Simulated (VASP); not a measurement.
Input of a VASP 6.6.1 run:

Contents of INCAR:

```
SYSTEM = CO2
PREC     = Accurate       ! precision mode
ENCUT    = 910            ! plane-wave cutoff, eV
EDIFF    = 1E-6           ! SCF threshold, eV
ISMEAR   = -1             ! smearing method
SIGMA    = 0.02           ! smearing width, eV
LREAL    = Auto         
LASPH    = .True.         ! aspherical terms in the spheres
NELM     = 120            ! most SCF steps
ALGO     = Normal         ! electronic algorithm
ISIF     = 2              ! what is computed and relaxed
LWAVE    = .False.        ! write WAVECAR
LCHARG   = .True.         ! write CHGCAR
GGA      = PS             ! functional
LELF     = .True.         ! ELF
LVHAR    = .True.       
NBANDS   = 101            ! bands
GGA_COMPAT= .False.
```

The input KPOINTS:

```
regular mesh
0
Gamma
  1 1 1
  0 0 0
```

POSCAR

```
CO2
1.0
    8.7065880000      0.0000000000      0.0000000000
    0.0000000000      8.7065880000      0.0000000000
    0.0000000000      0.0000000000      8.7065880000
C O
10 20
Direct
    0.7751486575      0.4708044070      0.2986244439
    0.4334533804      0.5237068758      0.9571717417
    0.9509925128      0.1093654598      1.0129915416
    0.4310758704      0.2307103540      0.4849201547
    0.5166202880      0.0689133332      0.9865862494
    0.8083993408      0.3457267072      0.7380732843
    0.7052590521      0.7917223142      0.5646069390
    0.2042361485      0.5820534979      0.3624152194
    0.1177039731      0.9922026861      0.3906582004
    0.1005215820      0.7305732165      0.7492717009
    0.7325142754      0.3863855738      0.3942761504
    0.8237325575      0.5441626502      0.1987460530
    0.4247588148      0.6297300389      0.8737866085
    0.4432850159      0.4345215370      1.0614950426
    0.9145029029      0.1958516930      1.1077129181
    0.9840019994      0.0246250311      0.9135381162
    0.3638509138      0.3400183861      0.4357275204
    0.5016890658      0.1321642875      0.5372368602
    0.5827311457      0.0156892689      0.8790699640
    0.4475806137      0.1137873987      1.0956875414
    0.9293422406      0.2900447339      0.7383604232
    0.6942673755      0.4143643871      0.7546124842
    0.5984319001      0.7569555376      0.4917540603
    0.8223083486      0.8128901930      0.6312920745
    0.0970529443      0.5504452490      0.4399082626
    0.3087202472      0.6143623656      0.2835324240
    0.0854755043      0.8877989862      0.3163581417
    0.1464063764      1.0968360970      0.4697132792
    0.0532585210      0.6299597500      0.8262364086
    0.1637036230      0.8183802886      0.6750520411
```

Potentials or basis: VASP PAW PBE potentials, release 64 (C_h, O_h).

Launch:

```sh
$ cat potpaw_PBE.64/C_h/POTCAR potpaw_PBE.64/O_h/POTCAR > POTCAR
$ mpirun -np 1 vasp_gam > vasp.out
```

Task: Estimate the largest force.

Result: 4.302 eV/Å.

Task: What does it give for the pressure?

Result: -0.7 GPa.

Forces in eV/Å, atoms in the order of the input:
```
C    0.061 -1.111  0.330
C    0.230  0.010  2.440
C    0.264 -0.925 -1.380
C   -1.826  3.667 -1.317
C   -0.248 -0.636  0.107
C   -0.070  1.041  0.847
C    1.805 -0.485  0.494
C   -0.488 -0.029  0.129
C    0.258  1.475  1.479
C   -0.553 -2.877  1.910
O   -0.134  0.322  0.120
O    0.070  0.780 -0.485
O   -0.018 -1.067 -0.009
O   -0.122  1.130 -2.575
O   -0.180  0.500  0.757
O   -0.008  0.216  0.718
O    1.235 -2.238  0.837
O    0.806 -1.506  0.551
O   -0.927  1.137  1.717
O    1.151 -0.651 -1.744
O    0.543 -0.682 -0.519
O   -0.529 -0.217 -0.398
O   -0.282  0.342  0.109
O   -1.627  0.175 -0.629
O    1.085  0.292 -0.723
O   -0.756 -0.031  0.590
O   -0.422 -1.430 -1.282
O    0.036 -0.025 -0.207
O   -0.265  0.704 -0.300
O    0.911  2.119 -1.565
```

Caveat: the k points lie up to 0.72 Å⁻¹ apart; the cutoff is under 1.25 times the usual one of these potentials, so pressure, stress and relaxed cells hold a basis-set (Pulay) error; the PAW data sets were made with another functional, which shifts forces and pressure a little.

Time and hardware: the PBEsol single point behind this (30 atoms in its input) took 3.6 min of wall time on one MPI rank of Intel Xeon Platinum 8488C (Sapphire Rapids). The host was shared, so the time is rough.
